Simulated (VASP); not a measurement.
# Bi2H3 (P-3m1) in VASP: a series of runs, part 2 of 3

VASP 6.6.1. The steps go on from the part before.

## (3) Single point, PBE

This run uses another cell than the first one, of 15.59 Å³/atom.

INCAR reads:

```
ALGO = Normal ; EDIFF = 1E-6
ENCUT = 520 ; GGA = PE
ISIF = 2 ; ISMEAR = 0
LASPH = True ; LCHARG = False
LREAL = False ; LWAVE = False
NBANDS = 24 ; NELM = 100
PREC = Accurate ; SIGMA = 0.1
```

KPOINTS reads:

```
k-points
0
Gamma
  6 6 4
```

POSCAR reads:

```
Bi2H3
1.0
    3.8678146151      0.0000000000      0.0000000000
   -1.9339073076      3.3496257138      0.0000000000
    0.0000000000      0.0000000000      6.0176912667
Bi H
2 3
Direct
    0.3333333333      0.6666666667      0.2450000000
    0.6666666667      0.3333333333      0.7550000000
    0.0000000000      0.0000000000      0.0000000000
    0.3333333333      0.6666666667      0.6450000000
    0.6666666667      0.3333333333      0.3550000000
```

Potentials or basis: VASP PAW PBE potentials, release 64 (Bi_d, H).

The run is started by

```bash
$ cat potpaw_PBE.64/Bi_d/POTCAR potpaw_PBE.64/H/POTCAR > POTCAR
$ mpirun -np 1 vasp_std > vasp.out
```

Wall time 62 s (1 thread of Intel Xeon Platinum 8175M at 2.50GHz (Skylake/Cascade Lake), shared host); peak memory 0.2 GiB.

Results (log left out):

```
Free energy            : -14.5365 eV
Pressure               : -1.4 GPa
Largest force          : 0.439 eV/Å
Band gap on the k mesh : zero (an odd number of electrons rules out a gap without spin polarisation)
```

Forces on the atoms (eV/Å):
```
Bi   0.000  0.000 -0.439
Bi   0.000  0.000  0.439
H    0.000  0.000  0.000
H    0.000  0.000 -0.079
H    0.000  0.000  0.079
```

Stress tensor (GPa, compression positive):
```
-1.87  0.00  0.00
 0.00 -1.87  0.00
 0.00  0.00 -0.57
```

Levels at points of the mesh, in eV from the Fermi level:
```csv
k point,band 14,band 15,band 16,band 17,band 18,band 19
"(0.00, 0.00, 0.00)",-1.64,0.21,1.28,1.28,2.34,2.63
"(0.50, 0.00, 0.00)",-5.24,-3.46,-2.65,-0.91,0.75,1.69
"(0.00, 0.00, 0.50)",-2.99,-1.37,1.86,1.86,1.99,1.99
"(0.50, 0.00, 0.50)",-6.33,-2.38,0.06,0.15,0.16,0.73
```

Caveat: spin-orbit coupling is left out, which moves the levels of the heavy elements; an odd number of electrons without spin polarisation forces a metal; a magnetic or distorted state may lie lower.

## (4) Single point, PBE

INCAR reads:

```
SYSTEM = Bi2H3
PREC = Accurate ; ENCUT = 520
EDIFF = 1E-7 ; ISMEAR = 0
SIGMA = 0.1 ; LREAL = .FALSE.
LASPH = .TRUE. ; NELM = 100
ALGO = Normal ; ISIF = 2
LWAVE = .FALSE. ; LCHARG = .FALSE.
GGA = PE ; NBANDS = 24
```

KPOINTS reads:

```
Automatic mesh
0
G
  12 12 6
  0 0 0
```

POSCAR reads:

```
Bi2H3
1.0
    3.7974319164      0.0000000000      0.0000000000
   -1.8987159582      3.2886725088      0.0000000000
    0.0000000000      0.0000000000      6.1008806170
Bi H
2 3
Direct
    0.3333333333      0.6666666667      0.2254096823
    0.6666666667      0.3333333333      0.7745903177
    0.0000000000      0.0000000000      0.0000000000
    0.3333333333      0.6666666667      0.6489556743
    0.6666666667      0.3333333333      0.3510443257
```

Potentials or basis: VASP PAW PBE potentials, release 64 (Bi_d, H).

The run is started by

```bash
$ cat potpaw_PBE.64/Bi_d/POTCAR potpaw_PBE.64/H/POTCAR > POTCAR
$ mpirun -np 1 vasp_std > vasp.out
```

OUTCAR:

```text
SYSTEM = Bi2H3
   PREC = Accurate
   ENCUT = 520
   EDIFF = 1E-7
   ISMEAR = 0
   LREAL = .FALSE.
   LASPH = .TRUE.
   NELM = 100
   ISIF = 2
   GGA = PE

 ion  position               nearest neighbor table
   1  0.333  0.667  0.225-   5 2.32   5 2.32   5 2.32   2 3.52   2 3.52   2 3.52
   2  0.667  0.333  0.775-   4 2.32   4 2.32   4 2.32   1 3.52   1 3.52   1 3.52
   3  0.000  0.000  0.000-
   4  0.333  0.667  0.649-   2 2.32   2 2.32   2 2.32
   5  0.667  0.333  0.351-   1 2.32   1 2.32   1 2.32

  LATTYP: Found a hexagonal cell.
 ALAT       =     3.7974319164
 C/A-ratio  =     1.6065806448

  Lattice vectors:

 A1 = (   3.7974319164,   0.0000000000,   0.0000000000)
 A2 = (  -1.8987159582,   3.2886725088,   0.0000000000)
 A3 = (   0.0000000000,   0.0000000000,   6.1008806170)

Analysis of symmetry for initial positions (statically):
=====================================================================
 Subroutine PRICEL returns:
 Original cell was already a primitive cell.

 Routine SETGRP: Setting up the symmetry group for a
 hexagonal supercell.

 Subroutine GETGRP returns: Found 12 space group operations
 (whereof 12 operations were pure point group operations)
 out of a pool of 24 trial point group operations.

The static configuration has the point symmetry D_3d.

Analysis of symmetry for dynamics (positions and initial velocities):
=====================================================================
 Subroutine PRICEL returns:
 Original cell was already a primitive cell.

 Routine SETGRP: Setting up the symmetry group for a
 hexagonal supercell.

 Subroutine GETGRP returns: Found 12 space group operations
 (whereof 12 operations were pure point group operations)
 out of a pool of 24 trial point group operations.
[... 123 lines left out ...]
   EFERMI_NEDOS =   21; number of points for ismear=-14 and -15
   IALGO  =     38    algorithm
   IMIX   =      4    mixing-type and parameters
     AMIX     =   0.40;   BMIX     =  1.00
     AMIX_MAG =   1.60;   BMIX_MAG =  1.00
  volume/ion in A,a.u.               =      15.24       102.83
  Fermi-wavevector in a.u.,A,eV,Ry     =   1.238640  2.340690 20.874453  1.534229
  Thomas-Fermi vector in A             =   2.373157
   LORBIT       =      0    0 simple, 1 ext, 2 COOP (PROOUT), +10 PAW based schemes
   GGA     = PE    functional components
   LHFCALC =     F    Hartree Fock is set to
   AEXX    =    0.0000 exact exchange contribution
   IVDW    =     0    specifies the selected vdW correction
   LEPSILON=     F    determine dielectric tensor
   LRPA    =     F    only Hartree local field effects (RPA)
 non-spin polarized calculation
 Gauss-broadening in eV      SIGMA  =   0.10
  energy-cutoff  :      520.00
  volume of cell :       76.19
 maximum number of plane-waves:      2073
   NGX = 15   NGY = 15   NGZ = 23

 number of electron      32.9999999 magnetization

 Free energy of the ion-electron system (eV)
  ---------------------------------------------------
  ext. energy  EPLUGINS =         0.00000000
  ---------------------------------------------------
  free energy    TOTEN  =       -14.64171805 eV

  energy without entropy =      -14.63290178  energy(sigma->0) =      -14.63730991

 E-fermi :   6.6475     XC(G=0): -10.0152

 val. band max:        6.6378189760   @ k =   0.4167   0.0833   0.3333
 cond. band min:       6.6535363267   @ k =   0.3333   0.1667   0.0000
 fundamental gap:      0.0157173506
 Fermi energy:         6.6475392009

 k-point     1 :       0.0000    0.0000    0.0000
  band No.  band energies     occupation
      1     -16.6406      2.00000
      2     -16.6406      2.00000
      3     -16.6335      2.00000
      4     -16.6335      2.00000
      5     -16.6283      2.00000
      6     -16.6171      2.00000
[... 637 lines left out ...]
     23      14.9795      0.00000
     24      15.2676      0.00000

 [... further k-points ...]

------------------------ aborting loop because EDIFF is reached ----------------------------------------

  FORCE on cell =-STRESS in cart. coord.  units (eV):
  Direction    XX          YY          ZZ          XY          YZ          ZX
  --------------------------------------------------------------------------------------
  -------------------------------------------------------------------------------------
  Total       -0.0516101     -0.0516101     -0.0661396      0.0000000      0.0000000      0.0000000
  in kB       -1.0852807     -1.0852807     -1.3908138      0.0000000      0.0000000      0.0000000
  external PRESSURE =      -1.1871251 kB  Pullay stress =       0.0000000 kB

 VOLUME and BASIS-vectors are now :
 -----------------------------------------------------------------------------
  energy-cutoff  :      520.00
  volume of cell :       76.19
      direct lattice vectors                 reciprocal lattice vectors
     3.797431916  0.000000000  0.000000000     0.263335860  0.152037030  0.000000000
    -1.898715958  3.288672509  0.000000000     0.000000000  0.304074059  0.000000000
     0.000000000  0.000000000  6.100880617     0.000000000  0.000000000  0.163910764

 POSITION                                       TOTAL-FORCE (eV/Angst)
 -----------------------------------------------------------------------------------
     -0.00000      2.19245      1.37520         0.000000     -0.000000      0.000763
      1.89872      1.09622      4.72568        -0.000000      0.000000     -0.000763
      0.00000      0.00000      0.00000         0.000000      0.000000      0.000000
     -0.00000      2.19245      3.95920         0.000000      0.000000     -0.006477
      1.89872      1.09622      2.14168        -0.000000     -0.000000      0.006477
 -----------------------------------------------------------------------------------
    total drift:                                0.000000     -0.000000      0.000000

  FREE ENERGIE OF THE ION-ELECTRON SYSTEM (eV)
  ---------------------------------------------------
  free  energy   TOTEN  =       -14.6417180530 eV

  energy  without entropy=      -14.6329017765  energy(sigma->0) =      -14.63730991
```

stdout:

```text
POSCAR found type information on POSCAR BiH
 POSCAR found :  2 types and       5 ions
 scaLAPACK will be used
 LDA part: xc-table for (Slater+PW92), standard interpolation
 POSCAR, INCAR and KPOINTS ok, starting setup
 FFT: planning ... GRIDC
 FFT: planning ... GRID_SOFT
 FFT: planning ... GRID
 WAVECAR not read
 entering main loop
```

It took 4.8 min on 1 thread of Intel Xeon Platinum 8175M at 2.50GHz (Skylake/Cascade Lake), shared host; peak memory 0.28 GiB.

What came out:

```
Free energy            : -14.6417 eV
Pressure               : -0.1 GPa
Largest force          : 0.006 eV/Å
Band gap on the k mesh : zero (an odd number of electrons rules out a gap without spin polarisation)
```

Forces in eV/Å, atoms in the order of the input:
```
Bi   0.000  0.000  0.001
Bi   0.000  0.000 -0.001
H    0.000  0.000  0.000
H    0.000  0.000 -0.006
H    0.000  0.000  0.006
```

Caveat: spin-orbit coupling is left out, which moves the levels of the heavy elements; an odd number of electrons without spin polarisation forces a metal; a magnetic or distorted state may lie lower.

(Part 2 of 3 ends here.)

The gap in the log of VASP goes by the Fermi energy; the results here count the filled bands.